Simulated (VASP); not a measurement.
# B in VASP: single point with PBE

Aim: the single point of B with PBE.

Everything below comes from runs of VASP 6.6.1. Logs are shortened: lines on timing, memory, paths and dates and some standing lists are left out, and cuts for length are marked.

## 1. The cell of the first run

The cell holds a slab with vacuum, 1 atom: a = 3.840 Å, b = 3.840 Å, c = 26.675 Å, α = 90.00°, β = 90.00°, γ = 120.00°.

## 2. Single point, PBE, collinear spin

INCAR reads:

```
SYSTEM = B
PREC = Accurate
ENCUT = 420
EDIFF = 1E-6
ISMEAR = 0
SIGMA = 0.1
LREAL = .FALSE.
LASPH = .TRUE.
NELM = 200
ALGO = Normal
ISIF = 2
LWAVE = .FALSE.
LCHARG = .FALSE.
ISPIN = 2
MAGMOM = 1
LORBIT = 11
LDIPOL = .TRUE.
IDIPOL = 3
DIPOL = 0.5 0.5 0.646
GGA = PE
NBANDS = 12
GGA_COMPAT = .FALSE.
NELMDL = -8
```

KPOINTS reads:

```
regular mesh
0
G
  9 9 1
  0 0 0
```

POSCAR reads:

```
B
1.0
    3.8402545000      0.0000000000      0.0000000000
   -1.9201272500      3.3257579600      0.0000000000
    0.0000000000      0.0000000000     26.6749978650
B
1
Direct
   -0.3341196772      0.3329401616      0.6455547588
```

Potentials or basis: VASP PAW PBE potentials, release 64 (B).

Started as:

```console
$ cat potpaw_PBE.64/B/POTCAR > POTCAR
$ mpirun -np 1 vasp_std > vasp.out
```

OUTCAR:

```text
SYSTEM = B
   PREC = Accurate
   ENCUT = 420
   EDIFF = 1E-6
   ISMEAR = 0
   LREAL = .FALSE.
   LASPH = .TRUE.
   NELM = 200
   ISIF = 2
   ISPIN = 2
   LORBIT = 11
   GGA = PE
   NELMDL = -8

 ion  position               nearest neighbor table
   1  0.666  0.333  0.646-

  LATTYP: Found a hexagonal cell.
 ALAT       =     3.8402545000
 C/A-ratio  =     6.9461536638

  Lattice vectors:

 A1 = (   3.8402545000,   0.0000000000,   0.0000000000)
 A2 = (  -1.9201272500,   3.3257579600,   0.0000000000)
 A3 = (   0.0000000000,   0.0000000000,  26.6749978650)

Analysis of symmetry for initial positions (statically):
=====================================================================
 Subroutine PRICEL returns:
 Original cell was already a primitive cell.

 Routine SETGRP: Setting up the symmetry group for a
 hexagonal supercell.

 Subroutine GETGRP returns: Found 24 space group operations
 (whereof  2 operations were pure point group operations)
 out of a pool of 24 trial point group operations.

The static configuration has the point symmetry C_1h.
 The point group associated with its full space group is D_6h.

Analysis of symmetry for dynamics (positions and initial velocities):
=====================================================================
 Subroutine PRICEL returns:
 Original cell was already a primitive cell.

 Routine SETGRP: Setting up the symmetry group for a
 hexagonal supercell.

 Subroutine GETGRP returns: Found 24 space group operations
 (whereof  2 operations were pure point group operations)
 out of a pool of 24 trial point group operations.

The dynamic configuration has the point symmetry C_1h.
 The point group associated with its full space group is D_6h.

Analysis of structural, dynamic, and magnetic symmetry:
=====================================================================
 Subroutine PRICEL returns:
 Original cell was already a primitive cell.

 Routine SETGRP: Setting up the symmetry group for a
 hexagonal supercell.

 Subroutine GETGRP returns: Found 24 space group operations
 (whereof  2 operations were pure point group operations)
 out of a pool of 24 trial point group operations.

The overall configuration has the point symmetry C_1h.
 The point group associated with its full space group is D_6h.

 Subroutine INISYM returns: Found 24 space group operations
 (whereof  2 operations are pure point group operations),
 and found     1 'primitive' translations

----------------------------------------------------------------------------------------

                                     Primitive cell

  volume of cell :     340.6866

  direct lattice vectors                    reciprocal lattice vectors
     3.840254500  0.000000000  0.000000000     0.260399408  0.150341668  0.000000000
    -1.920127250  3.325757960  0.000000000     0.000000000  0.300683337  0.000000000
     0.000000000  0.000000000 26.674997865     0.000000000  0.000000000  0.037488288

  length of vectors
     3.840254500  3.840254505 26.674997865     0.300683337  0.300683337  0.037488288

  position of ions in fractional coordinates (direct lattice)
     0.665880323  0.332940162  0.645554759

  ion indices of the primitive-cell ions
   primitive index   ion index
                 1           1

----------------------------------------------------------------------------------------

 KPOINTS: regular mesh

Automatic generation of k-mesh.
 Grid dimensions read from file:
 generate k-points for:    9    9    1

 Generating k-lattice:

  Cartesian coordinates                     Fractional coordinates (reciprocal lattice)
     0.028933268  0.016704630  0.000000000     0.111111111  0.000000000  0.000000000
     0.000000000  0.033409260  0.000000000     0.000000000  0.111111111  0.000000000
     0.000000000  0.000000000  0.037488288     0.000000000  0.000000000  1.000000000

  Length of vectors
     0.033409260  0.033409260  0.037488288

  Shift w.r.t. Gamma in fractional coordinates (k-lattice)
     0.000000000  0.000000000  0.000000000

 Subroutine IBZKPT returns following result:
 ===========================================

 Found     12 irreducible k-points:

 Following reciprocal coordinates:
            Coordinates               Weight
  0.000000  0.000000  0.000000      1.000000
  0.111111  0.000000  0.000000      6.000000
  0.222222  0.000000  0.000000      6.000000
  0.333333  0.000000  0.000000      6.000000
  0.444444  0.000000  0.000000      6.000000
  0.111111  0.111111  0.000000      6.000000
  0.222222  0.111111  0.000000     12.000000
  0.333333  0.111111  0.000000     12.000000
  0.444444  0.111111  0.000000      6.000000
  0.222222  0.222222  0.000000      6.000000
  0.333333  0.222222  0.000000     12.000000
  0.333333  0.333333  0.000000      2.000000
   k-points           NKPTS =     12   k-points in BZ     NKDIM =     12   number of bands    NBANDS=     12
   number of dos      NEDOS =    301   number of ions     NIONS =      1
   total plane-waves  NPLWV = 141120
   dimension x,y,z NGX =    28 NGY =   28 NGZ =  180
   dimension x,y,z NGXF=    56 NGYF=   56 NGZF=  360
   ions per type =               1
   NGX,Y,Z   is equivalent  to a cutoff of  12.12, 12.12, 11.22 a.u.
   NGXF,Y,Z  is equivalent  to a cutoff of  24.24, 24.24, 22.44 a.u.
 SYSTEM =  B
   PREC   = accura    normal or accurate (medium, high low for compatibility)
   ISTART =      0    job   : 0-new  1-cont  2-samecut
   ICHARG =      2    charge: 1-file 2-atom 10-const
   ISPIN  =      2    spin polarized calculation?
   LNONCOLLINEAR =      F non collinear calculations
   LSORBIT =      F    spin-orbit coupling
   LASPH  =      T    aspherical Exc in radial PAW
   ENCUT  =  420.0 eV  30.87 Ry    5.56 a.u.   6.42  6.42 44.57*2*pi/ulx,y,z
   NELM   =    200;   NELMIN=  2; NELMDL= -8     # of ELM steps
   EDIFF  = 0.1E-05   stopping-criterion for ELM
   LREAL  =      F    real-space projection
   EDIFFG = 0.1E-04   stopping-criterion for IOM
   NSW    =      0    number of steps for IOM
   IBRION =     -1    ionic relax: 0-MD 1-quasi-New 2-CG
   NFREE  =      0    steps in history (QN), initial steepest desc. (CG)
   ISIF   =      2    stress and relaxation
   ISYM   =      2    0-nonsym 1-usesym 2-fastsym
   POTIM  = 0.5000    time-step for ionic-motion
   TEBEG  =    0.0;   TEEND  =   0.0 temperature during run
   PSTRESS=    0.0 pullay stress
   NELECT =       3.0000    total number of electrons
   NUPDOWN=      -1.0000    fix difference up-down
   EMIN   =  10.00;   EMAX   =-10.00  energy-range for DOS
   EFERMI =   0.00;   METHOD = LEGACY
   ISMEAR =     0;   SIGMA  =   0.10  broadening in eV -4-tet -1-fermi 0-gaus
   EFERMI_NEDOS =   21; number of points for ismear=-14 and -15
   IALGO  =     38    algorithm
   IMIX   =      4    mixing-type and parameters
     AMIX     =   0.40;   BMIX     =  1.00
     AMIX_MAG =   1.60;   BMIX_MAG =  1.00
  volume/ion in A,a.u.               =     340.69      2299.07
  Fermi-wavevector in a.u.,A,eV,Ry     =   0.338062  0.638845  1.554958  0.114286
  Thomas-Fermi vector in A             =   1.239802
   LORBIT       =     11    0 simple, 1 ext, 2 COOP (PROOUT), +10 PAW based schemes
   GGA     = PE    functional components
   LHFCALC =     F    Hartree Fock is set to
   AEXX    =    0.0000 exact exchange contribution
   IVDW    =     0    specifies the selected vdW correction
   LEPSILON=     F    determine dielectric tensor
   LRPA    =     F    only Hartree local field effects (RPA)
 spin polarized calculation
 Gauss-broadening in eV      SIGMA  =   0.10
  energy-cutoff  :      420.00
  volume of cell :      340.69
 maximum number of plane-waves:      6705
 NGX is ok and might be reduce to    28
   NGX = 13   NGY = 13   NGZ = 89

 dipolmoment           0.000000      0.000000      0.000002 electrons x Angstroem

 number of electron       3.0000000 magnetization       0.9721080

 dipolmoment           0.000000      0.000000     -0.000002 electrons x Angstroem

 Free energy of the ion-electron system (eV)
  ---------------------------------------------------
  ext. energy  EPLUGINS =         0.00000000
  ---------------------------------------------------
  free energy    TOTEN  =        -0.96593052 eV

  energy without entropy =       -0.95905119  energy(sigma->0) =       -0.96249085

 E-fermi :  -3.9776     XC(G=0):  -1.0281

 val. band max:       -4.0206882739   @ k =   0.2222   0.0000   0.0000
 cond. band min:      -3.8859864164   @ k =   0.4444   0.0000   0.0000
 fundamental gap:      0.1347018574
 Fermi energy:        -3.9775991732

 spin component 1

 k-point     1 :       0.0000    0.0000    0.0000
  band No.  band energies     occupation
      1     -10.4066      1.00000
      2      -4.3290      1.00000
      3      -2.5118      0.00000
      4      -2.5118      0.00000
      5      -0.2173      0.00000
      6       0.1363      0.00000
      7       0.3307      0.00000
      8       0.8710      0.00000
      9       1.1612      0.00000
     10       1.9924      0.00000
     11       2.3747      0.00000
     12       3.5221      0.00000

 k-point     2 :       0.1111    0.0000    0.0000
  band No.  band energies     occupation
      1     -10.3177      1.00000
      2      -4.2458      0.99993
      3      -2.8429      0.00000
      4      -2.5779      0.00000
      5      -0.0402      0.00000
      6       0.2874      0.00000
      7       0.4995      0.00000
      8       1.0283      0.00000
      9       1.3346      0.00000
     10       2.1359      0.00000
     11       2.5572      0.00000
     12       3.6454      0.00000
[... 121 lines left out ...]
 k-point    11 :       0.3333    0.2222    0.0000
  band No.  band energies     occupation
      1      -9.3678      1.00000
      2      -4.6964      1.00000
      3      -3.7942      0.00474
      4      -3.4390      0.00000
      5       2.5930      0.00000
      6       2.8977      0.00000
      7       3.5123      0.00000
      8       3.7067      0.00000
      9       4.0961      0.00000
     10       4.1854      0.00000
     11       4.3014      0.00000
     12       4.6642      0.00000

 k-point    12 :       0.3333    0.3333    0.0000
  band No.  band energies     occupation
      1      -9.2939      1.00000
      2      -4.3688      1.00000
      3      -4.3688      1.00000
      4      -3.3834      0.00000
      5       3.4413      0.00000
      6       3.4413      0.00000
      7       4.0847      0.00000
      8       4.0847      0.00000
      9       4.1406      0.00000
     10       4.5156      0.00000
     11       4.8369      0.00000
     12       4.8369      0.00000
 Fermi energy:        -3.9775991732

 spin component 2

 k-point     1 :       0.0000    0.0000    0.0000
  band No.  band energies     occupation
      1      -9.3327      1.00000
      2      -3.6068      0.00000
      3      -1.2978      0.00000
      4      -1.2978      0.00000
      5       0.1620      0.00000
      6       0.4451      0.00000
      7       0.4929      0.00000
      8       1.0619      0.00000
      9       1.3296      0.00000
     10       2.2092      0.00000
     11       2.6191      0.00000
     12       3.7579      0.00000

 k-point     2 :       0.1111    0.0000    0.0000
  band No.  band energies     occupation
      1      -9.2413      1.00000
      2      -3.5182      0.00000
      3      -1.6579      0.00000
      4      -1.3677      0.00000
      5       0.3404      0.00000
      6       0.6030      0.00000
      7       0.6644      0.00000
      8       1.2140      0.00000
      9       1.5035      0.00000
     10       2.3524      0.00000
     11       2.7987      0.00000
     12       3.8835      0.00000
[... 121 lines left out ...]
 k-point    11 :       0.3333    0.2222    0.0000
  band No.  band energies     occupation
      1      -8.2561      1.00000
      2      -3.6072      0.00000
      3      -2.6614      0.00000
      4      -2.6440      0.00000
      5       3.0136      0.00000
      6       3.3031      0.00000
      7       3.6665      0.00000
      8       3.8685      0.00000
      9       4.4309      0.00000
     10       4.4731      0.00000
     11       4.6862      0.00000
     12       4.9490      0.00000

 k-point    12 :       0.3333    0.3333    0.0000
  band No.  band energies     occupation
      1      -8.1788      1.00000
      2      -3.2658      0.00000
      3      -3.2658      0.00000
      4      -2.5831      0.00000
      5       3.8656      0.00000
      6       3.8657      0.00000
      7       4.5395      0.00000
      8       4.5579      0.00000
      9       4.5579      0.00000
     10       4.9850      0.00000
     11       4.9850      0.00000
     12       4.9935      0.00000

------------------------ aborting loop because EDIFF is reached ----------------------------------------

 vacuum level on the upper side and lower side of the slab       (xc-potential included)        -0.085        -0.085

  FORCE on cell =-STRESS in cart. coord.  units (eV):
  Direction    XX          YY          ZZ          XY          YZ          ZX
  --------------------------------------------------------------------------------------
  -------------------------------------------------------------------------------------
  Total       -1.2239192     -1.2239192     -0.0032939      0.0000000      0.0000000     -0.0000000
  in kB       -5.7558344     -5.7558344     -0.0154904      0.0000000      0.0000000     -0.0000000
  external PRESSURE =      -3.8423864 kB  Pullay stress =       0.0000000 kB

 VOLUME and BASIS-vectors are now :
 -----------------------------------------------------------------------------
  energy-cutoff  :      420.00
  volume of cell :      340.69
      direct lattice vectors                 reciprocal lattice vectors
     3.840254500  0.000000000  0.000000000     0.260399408  0.150341668  0.000000000
    -1.920127250  3.325757960  0.000000000     0.000000000  0.300683337  0.000000000
     0.000000000  0.000000000 26.674997865     0.000000000  0.000000000  0.037488288

 POSITION                                       TOTAL-FORCE (eV/Angst)
 -----------------------------------------------------------------------------------
      1.91786      1.10728     17.22017         0.000000     -0.000000      0.000000
 -----------------------------------------------------------------------------------
    total drift:                               -0.000000     -0.000000     -0.000002

  FREE ENERGIE OF THE ION-ELECTRON SYSTEM (eV)
  ---------------------------------------------------
  free  energy   TOTEN  =        -0.9659305169 eV

  energy  without entropy=       -0.9590511881  energy(sigma->0) =       -0.96249085

 vacuum level on the upper side and lower side of the slab         0.142         0.142

 total charge

# of ion       s       p       d       tot
------------------------------------------
    1        0.952   0.359   0.000   1.311

 magnetization (x)

# of ion       s       p       d       tot
------------------------------------------
    1        0.023   0.347   0.000   0.370
```

It took 1.7 min on 1 thread of Intel Xeon 8481C, shared host; peak memory 0.47 GiB.

Results:

| Quantity | Value |
| --- | --- |
| Free energy | -0.9659 eV |
| Band gap on the k mesh | zero (filled and empty bands overlap) |
| Net moment | 0.97 μB per cell |
| Site moments | B +0.37 μB |
| Valence electrons inside the program's atomic spheres | B 1.31 |

The gap in the log of VASP goes by the Fermi energy; the results here count the filled bands.